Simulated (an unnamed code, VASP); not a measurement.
## Ni2H: VASP beside the unnamed code

```
Ni H
1.0
     1.26424    0.72991    4.14203
    -1.26424    0.72991    4.14203
     0.00000   -1.45982    4.14203
Ni H
2 1
Direct
  0.74727 0.74727 0.74727
  0.25273 0.25273 0.25273
  0.50000 0.50000 0.50000
```

Alike in both runs: task single point; functional PBEsol; k mesh 13 × 13 × 13; occupations fermi-dirac, width 0.05 eV; collinear spin.

|  | VASP | unnamed code |
| --- | --- | --- |
| version | VASP 6.6.1 | unnamed code |
| potentials or method | VASP PAW PBE potentials, release 64 (Ni, H), cutoff 520 eV | plane waves, PAW |
| valence electrons in the cell | 21 | 37 |

```tsv
	VASP	unnamed code	unnamed code less VASP
gap on the k mesh at the Fermi level (eV)	none	none	-
net moment per atom (μB)	0.00	0.11	+0.110
size of the moment on the site where the two differ most (μB)	0.00	0.17	+0.169
```

The net moments are unlike, so the other rows may belong to different states. VASP's potentials were made for PBE, not for PBEsol. Site moments also hang on the region over which each program counts them. A gap of «none» marks a metal or a gap that the smearing closes. VASP's potentials hold 21 valence electrons a cell and the unnamed code's 37, so a difference there can come from the potentials and not from the codes. The unnamed code's warnings: seeded moment not kept.
